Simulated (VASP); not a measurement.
Set up this calculation in VASP 6.6.1, as the native input.

```yaml
Task: electric field gradients
Functional: PBE
Potentials_or_basis: VASP PAW PBE potentials, release 64 (Rh_pv)
Cutoff: 520 eV
k_mesh: 14 × 14 × 14
Occupations: fermi-dirac, width 0.08 eV
Spin: no spin polarisation
Dipole_correction: no
Further_INCAR_settings: ALGO = Normal; EDIFF = 1e-08; NBANDS = 14
```

The structure of Rh lies in POSCAR:

```
Rh
1.0
    2.5528589342      0.0000000000      0.0000000000
    0.0000000000      2.5528589342      0.0000000000
    0.0000000000      0.0000000000      2.5528589342
Rh
1
Direct
    0.0000000000      0.0000000000      0.0000000000
```

This cell differs from its parent crystal: volume scaled by 1.02.

The input as run:

INCAR

```
  PREC = Accurate
  ENCUT = 520
  EDIFF = 1E-8
  ISMEAR = -1
  SIGMA = 0.08
  LREAL = F
  LASPH = T
  NELM = 80
  ALGO = Normal
  ISIF = 2
  LWAVE = F
  LCHARG = F
  GGA = PE
  LEFG = T
  NBANDS = 14
```

KPOINTS

```
regular mesh
0
Gamma
  14 14 14
```

Potentials or basis: VASP PAW PBE potentials, release 64 (Rh_pv).

The run is started by

```sh
$ cat potpaw_PBE.64/Rh_pv/POTCAR > POTCAR
$ mpirun -np 1 vasp_std > vasp.out
```

It gave:

The pressure is -3.4 GPa.

Caveat: without QUAD_EFG the Cq values of the log hold for a quadrupole moment of 1 mb, not for the nuclei.

Wall time 17 s on 1 thread of Intel Xeon 6975P-C (shared host), peak memory 0.14 GiB.
